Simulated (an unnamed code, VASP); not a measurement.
**Be3S5 in VASP and in the unnamed code**

File INCAR:

```
SYSTEM = Be3S5
  PREC = Accurate
  ENCUT = 600
  EDIFF = 1E-7
  ISMEAR = 0
  SIGMA = 0.2
  LREAL = .FALSE.
  LASPH = .TRUE.
  NELM = 120
  ALGO = Normal
  ISIF = 3
  LWAVE = .FALSE.
  LCHARG = .FALSE.
  GGA = PE
  IBRION = 2
  NSW = 36
  EDIFFG = -0.08
  GGA_COMPAT = .FALSE.
  NELMIN = 4
```

Contents of KPOINTS:

```
Automatic mesh
0
G
  3 3 3
  0 0 0
```

The input POSCAR:

```
Be3S5
1.0
    5.2529600200      0.0000000000      0.0000000000
    0.0000000000      5.2529600200      0.0000000000
    0.0000000000      0.0000000000      5.2529600200
Be S
3 5
Direct
    0.5000000000      0.0000000000      0.0000000000
    0.0000000000      0.5000000000      0.0000000000
    0.0000000000      0.0000000000      0.5000000000
    0.0000000000      0.5000000000      0.5000000000
    0.5000000000      0.0000000000      0.5000000000
    0.5000000000      0.5000000000      0.0000000000
    0.0000000000      0.0000000000      0.0000000000
    0.5000000000      0.5000000000      0.5000000000
```

Input for the unnamed code:

```yaml
crystal:
  lattice:
    - [5.25296002, 0.0, 0.0]
    - [0.0, 5.25296002, 0.0]
    - [0.0, 0.0, 5.25296002]
  atoms:
    - { symbol: Be, position: [0.5, 0.0, 0.0] }
    - { symbol: Be, position: [0.0, 0.5, 0.0] }
    - { symbol: Be, position: [0.0, 0.0, 0.5] }
    - { symbol: S, position: [0.0, 0.5, 0.5] }
    - { symbol: S, position: [0.5, 0.0, 0.5] }
    - { symbol: S, position: [0.5, 0.5, 0.0] }
    - { symbol: S, position: [0.0, 0.0, 0.0] }
    - { symbol: S, position: [0.5, 0.5, 0.5] }
basis:
  ecutwfc: 420
kpoints:
  mp_grid: { grid: [3, 3, 3] }
hamiltonian:
  xc: pbe
scf:
  occupations: { method: gaussian, width: 0.2 }
  lower_state_search: "off"
output:
  forces: true
  stress: true
  eigenvalues: true
relax:
  adjacent_minimum: "off"
  f_tol: 0.08
  max_steps: 16
  cell: { stress_tol: 0.8 }
```

Alike in both runs: task relaxation of cell and atoms; functional PBE; k mesh 3 × 3 × 3; occupations gaussian, width 0.2 eV; no spin polarisation.

```csv
,VASP,unnamed code
version,VASP 6.6.1,unnamed code
potentials or method,"VASP PAW PBE potentials, release 64 (Be, S), cutoff 600 eV","scalar-relativistic, plane waves, PAW"
valence electrons in the cell,36,36
```

VASP gave:

```
gap on the k mesh at the Fermi level, each at its own relaxed structure (eV) : none
relaxed volume (Å³/atom)                                                     : 13.65
relaxed cell length with the largest relative difference (Å)                 : 4.779
```

Problem. Estimate the unnamed code's values.

Solution. gap on the k mesh at the Fermi level, each at its own relaxed structure (eV): none; relaxed volume (Å³/atom): 13.67; relaxed cell length with the largest relative difference (Å): 4.782.

A gap of «none» marks a metal or a gap that the smearing closes.

The k mesh is coarse, so the values compare programs but aren't converged. Noted on VASP's run: the volume moved by over 15 %.

Run times:

- unnamed code: 15 s of wall time on 1 thread of an Intel Xeon at 2.5 GHz (Skylake/Cascade Lake), started by `dft run input.yaml --threads 1 --pin off --max-ram 2560MiB --backend cpu --events-out ev --progress --plain --runs-dir out`.

Each run was timed once on a shared host, so it is rough. The unnamed code's time covers its whole relaxation, of 5 steps. The unnamed code was a development build. These times show the scale of the cost.
